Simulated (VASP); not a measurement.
Runs of VASP 6.6.1 on MnO2 (fluorite type). The structure is that of space group Fm-3m (No. 225), or close to it. The cells are those of the table. 

```tsv
level	cell	k mesh	smearing	gap on the mesh (eV)	pressure (GPa)
r2SCAN	a = 3.211 Å, angles 60.0°, 3 atoms	13 × 13 × 13	fermi-dirac 0.1 eV	none	9.6
r2SCAN	a = 3.310 Å, angles 60.0°, 3 atoms	13 × 13 × 13	fermi-dirac 0.1 eV	none	-16.4
r2SCAN	a = 3.245 Å, angles 60.0°, 3 atoms	13 × 13 × 13	fermi-dirac 0.1 eV	none	-0.7
PBE	a = 3.245 Å, angles 60.0°, 3 atoms	21 × 21 × 21	fermi-dirac 0.0612256 eV	none	(a)
PBE	a = 3.223 Å, angles 60.0°, 3 atoms	21 × 21 × 21	fermi-dirac 0.0612256 eV	none	13.5
r2SCAN	a = 3.278 Å, angles 60.0°, 3 atoms	13 × 13 × 13	fermi-dirac 0.1 eV	none	(b)
PBE	a = 3.200 Å, angles 60.0°, 3 atoms	21 × 21 × 21	fermi-dirac 0.0612256 eV	none	20.9
```

Alike in all rows: task single point; potentials or basis VASP PAW PBE potentials, release 64 (Mn_pv, O); no spin polarisation; cutoff (eV) 520.

**Question.** Estimate the missing entries.

**Answer.** (a) 6.9; (b) -9.3.

Caveats: an odd number of electrons without spin polarisation forces a metal; a magnetic or distorted state may lie lower; the run has no spin polarisation; semilocal functionals often make such compounds metallic where correlation or magnetic order opens a gap, which also shifts bond lengths; the cell stands under pressure (at least some runs); the PAW data sets were made with another functional, which shifts forces and pressure a little (at least some runs); the cell stands under tension (at least some runs).

A gap of «none» marks levels without a gap at the run's occupations.

Wall time of the runs with 3 atoms in the input: r2SCAN single point (4 runs), 2.4 to 6.4 min each; PBE single point (3 runs), 2.8 to 3.1 min each. They ran on one MPI rank of Intel Xeon 8259CL. Launch command: `mpirun -np 1 vasp_std > vasp.out`. This isn't a like-for-like benchmark. The hosts were shared, so the times are rough.
